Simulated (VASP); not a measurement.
# Mn (Pm-3n) in VASP: single point with RPBE

Aim: the single point of Mn with RPBE.

All numbers are computed with VASP 6.6.1; they aren't measurements. Logs are shortened: lines on timing, memory, paths and dates and some standing lists are left out, and cuts for length are marked.

### 1 The cell of the first run

The structure is cubic, space group Pm-3n (No. 223). The conventional cell has a = 4.449 Å, b = 4.449 Å, c = 4.449 Å, α = 90.00°, β = 90.00°, γ = 90.00°. Within 3.3 Å of Mn (site symmetry m-3) lie 12 Mn at 2.49 Å. Within 2.9 Å of Mn (site symmetry -4m2) lie 14 Mn at 2.22 to 2.72 Å.

### 2 Single point, RPBE, collinear spin, ferromagnetic start

INCAR reads:

```
SYSTEM = Mn
  PREC = Accurate
  ENCUT = 540
  EDIFF = 1E-6
  ISMEAR = -1
  SIGMA = 0.05
  LREAL = .False.
  LASPH = .True.
  NELM = 300
  ALGO = All
  ISIF = 2
  LWAVE = .False.
  LCHARG = .False.
  ISPIN = 2
  MAGMOM = 3 3 3 3 3 3 3 3
  LORBIT = 11
  LMAXMIX = 4
  GGA = RP
  NBANDS = 66
  GGA_COMPAT = .False.
  ISEARCH = 1
  KPAR = 4
```

KPOINTS reads:

```
Automatic mesh
0
Gamma
  6 6 6
  0 0 0
```

POSCAR reads:

```
Mn
1.0
    4.4491659186      0.0000000000      0.0000000000
    0.0000000000      4.4491659186      0.0000000000
    0.0000000000      0.0000000000      4.4491659186
Mn
8
Direct
    0.0000000000      1.0000000000      0.0000000000
    0.5000000000      0.5000000000      0.5000000000
    0.2500000000      0.0000000000      0.5000000000
    0.7500000000      0.0000000000      0.5000000000
    0.5000000000      0.2500000000      1.0000000000
    0.5000000000      0.7500000000      1.0000000000
    1.0000000000      0.5000000000      0.2500000000
    1.0000000000      0.5000000000      0.7500000000
```

Potentials or basis: VASP PAW PBE potentials, release 64 (Mn_pv).

Command:

```bash
> cat potpaw_PBE.64/Mn_pv/POTCAR > POTCAR
> mpirun -np 4 vasp_std > vasp.out
```

OUTCAR:

```text
SYSTEM = Mn
   PREC = Accurate
   ENCUT = 540
   EDIFF = 1E-6
   ISMEAR = -1
   LREAL = .False.
   LASPH = .True.
   NELM = 300
   ISIF = 2
   ISPIN = 2
   LORBIT = 11
   GGA = RP

 ion  position               nearest neighbor table
   1  0.000  0.000  0.000-   3 2.49   4 2.49   5 2.49   6 2.49   7 2.49   8 2.49   3 2.49   4 2.49
                             7 2.49   8 2.49   5 2.49   6 2.49
   2  0.500  0.500  0.500-   3 2.49   4 2.49   5 2.49   6 2.49   7 2.49   8 2.49   5 2.49   6 2.49
                             3 2.49   4 2.49   7 2.49   8 2.49
   3  0.250  0.000  0.500-   4 2.22   4 2.22   1 2.49   1 2.49   2 2.49   2 2.49   8 2.72   5 2.72
                             5 2.72   6 2.72   6 2.72   7 2.72   8 2.72   7 2.72
   4  0.750  0.000  0.500-   3 2.22   3 2.22   1 2.49   1 2.49   2 2.49   2 2.49   8 2.72   5 2.72
                             5 2.72   6 2.72   6 2.72   7 2.72   8 2.72   7 2.72
   5  0.500  0.250  0.000-   6 2.22   6 2.22   1 2.49   2 2.49   2 2.49   1 2.49   8 2.72   4 2.72
                             3 2.72   4 2.72   3 2.72   7 2.72   7 2.72   8 2.72
   6  0.500  0.750  0.000-   5 2.22   5 2.22   1 2.49   2 2.49   2 2.49   1 2.49   8 2.72   4 2.72
                             3 2.72   4 2.72   3 2.72   7 2.72   7 2.72   8 2.72
   7  0.000  0.500  0.250-   8 2.22   8 2.22   1 2.49   2 2.49   1 2.49   2 2.49   3 2.72   4 2.72
                             5 2.72   3 2.72   4 2.72   6 2.72   5 2.72   6 2.72
   8  0.000  0.500  0.750-   7 2.22   7 2.22   1 2.49   2 2.49   1 2.49   2 2.49   3 2.72   4 2.72
                             5 2.72   3 2.72   4 2.72   6 2.72   5 2.72   6 2.72

  LATTYP: Found a simple cubic cell.
 ALAT       =     4.4491659186

  Lattice vectors:

 A1 = (   4.4491659186,   0.0000000000,   0.0000000000)
 A2 = (   0.0000000000,   4.4491659186,   0.0000000000)
 A3 = (   0.0000000000,   0.0000000000,   4.4491659186)

Analysis of symmetry for initial positions (statically):
=====================================================================
 Subroutine PRICEL returns:
 Original cell was already a primitive cell.

 Routine SETGRP: Setting up the symmetry group for a
 simple cubic supercell.

 Subroutine GETGRP returns: Found 48 space group operations
 (whereof 24 operations were pure point group operations)
 out of a pool of 48 trial point group operations.

The static configuration has the point symmetry T_h .
 The point group associated with its full space group is O_h .

Analysis of symmetry for dynamics (positions and initial velocities):
=====================================================================
 Subroutine PRICEL returns:
 Original cell was already a primitive cell.

 Routine SETGRP: Setting up the symmetry group for a
 simple cubic supercell.

 Subroutine GETGRP returns: Found 48 space group operations
 (whereof 24 operations were pure point group operations)
 out of a pool of 48 trial point group operations.

The dynamic configuration has the point symmetry T_h .
 The point group associated with its full space group is O_h .

[... 174 lines left out ...]
 fundamental gap:      0.0103312726
 Fermi energy:        10.4805055976

 spin component 1

 k-point     1 :       0.0000    0.0000    0.0000
  band No.  band energies     occupation
      1     -38.3774      1.00000
      2     -38.3774      1.00000
      3     -38.2932      1.00000
      4     -38.0144      1.00000
      5     -38.0144      1.00000
      6     -38.0144      1.00000
[... 1329 lines left out ...]
     63      11.7090      0.00000
     64      11.7090      0.00000
 Fermi energy:        10.4805055976

 spin component 2

 k-point     1 :       0.0000    0.0000    0.0000
  band No.  band energies     occupation
      1     -38.4243      1.00000
      2     -38.4243      1.00000
      3     -38.3404      1.00000
      4     -38.1799      1.00000
      5     -38.1799      1.00000
      6     -38.1799      1.00000
[... 1329 lines left out ...]
     63      11.5007      0.00000
     64      11.5007      0.00000
 [bands above 64 left out]

------------------------ aborting loop because EDIFF is reached ----------------------------------------

  FORCE on cell =-STRESS in cart. coord.  units (eV):
  Direction    XX          YY          ZZ          XY          YZ          ZX
  --------------------------------------------------------------------------------------
  -------------------------------------------------------------------------------------
  Total        0.1409707      0.1409707      0.1409707      0.0000000      0.0000000     -0.0000000
  in kB        2.5645062      2.5645062      2.5645062      0.0000000      0.0000000     -0.0000000
  external PRESSURE =       2.5645062 kB  Pullay stress =       0.0000000 kB

 VOLUME and BASIS-vectors are now :
 -----------------------------------------------------------------------------
  energy-cutoff  :      540.00
  volume of cell :       88.07
      direct lattice vectors                 reciprocal lattice vectors
     4.449165919  0.000000000  0.000000000     0.224761229  0.000000000  0.000000000
     0.000000000  4.449165919  0.000000000     0.000000000  0.224761229  0.000000000
     0.000000000  0.000000000  4.449165919     0.000000000  0.000000000  0.224761229

 POSITION                                       TOTAL-FORCE (eV/Angst)
 -----------------------------------------------------------------------------------
      0.00000      0.00000      0.00000        -0.000000     -0.000000     -0.000000
      2.22458      2.22458      2.22458        -0.000000     -0.000000     -0.000000
      1.11229      0.00000      2.22458        -0.000000      0.000000      0.000000
      3.33687      0.00000      2.22458         0.000000     -0.000000     -0.000000
      2.22458      1.11229      0.00000         0.000000     -0.000000     -0.000000
      2.22458      3.33687      0.00000        -0.000000      0.000000      0.000000
      0.00000      2.22458      1.11229         0.000000     -0.000000      0.000000
      0.00000      2.22458      3.33687        -0.000000     -0.000000     -0.000000
 -----------------------------------------------------------------------------------
    total drift:                                0.000000      0.000000     -0.000000

  FREE ENERGIE OF THE ION-ELECTRON SYSTEM (eV)
  ---------------------------------------------------
  free  energy   TOTEN  =       -67.2619191872 eV

  energy  without entropy=      -67.1616815739  energy(sigma->0) =      -67.21180038

 total charge

# of ion       s       p       d       tot
------------------------------------------
    1        0.422   6.407   5.133  11.962
    2        0.422   6.407   5.133  11.962
    3        0.410   6.389   5.140  11.938
    4        0.410   6.389   5.140  11.938
    5        0.410   6.389   5.140  11.938
    6        0.410   6.389   5.140  11.938
    7        0.410   6.389   5.140  11.938
    8        0.410   6.389   5.140  11.938
--------------------------------------------------
tot          3.303  51.147  41.104  95.554

 magnetization (x)

# of ion       s       p       d       tot
------------------------------------------
    1       -0.002  -0.002  -0.411  -0.415
    2       -0.002  -0.002  -0.411  -0.415
    3        0.002   0.003  -0.056  -0.051
    4        0.002   0.003  -0.056  -0.051
    5        0.002   0.003  -0.056  -0.051
    6        0.002   0.003  -0.056  -0.051
    7        0.002   0.003  -0.056  -0.051
    8        0.002   0.003  -0.056  -0.051
--------------------------------------------------
tot          0.007   0.015  -1.158  -1.136
```

Wall time 6.9 min (4 MPI ranks of Intel Xeon Platinum 8375C at 2.90GHz (Ice Lake), shared host); peak memory 0.54 GiB.

What came out:

| Quantity | Value |
| --- | --- |
| Free energy | -67.2619 eV |
| Pressure | 0.3 GPa |
| Net moment | -1.14 μB per cell |
| Site moments | Mn -0.41, -0.05 (each value once) μB |
| Valence electrons inside the program's atomic spheres | Mn 11.96, 11.94 (each value once) |

Caveat: the PAW data sets were made with another functional, which shifts forces and pressure a little.
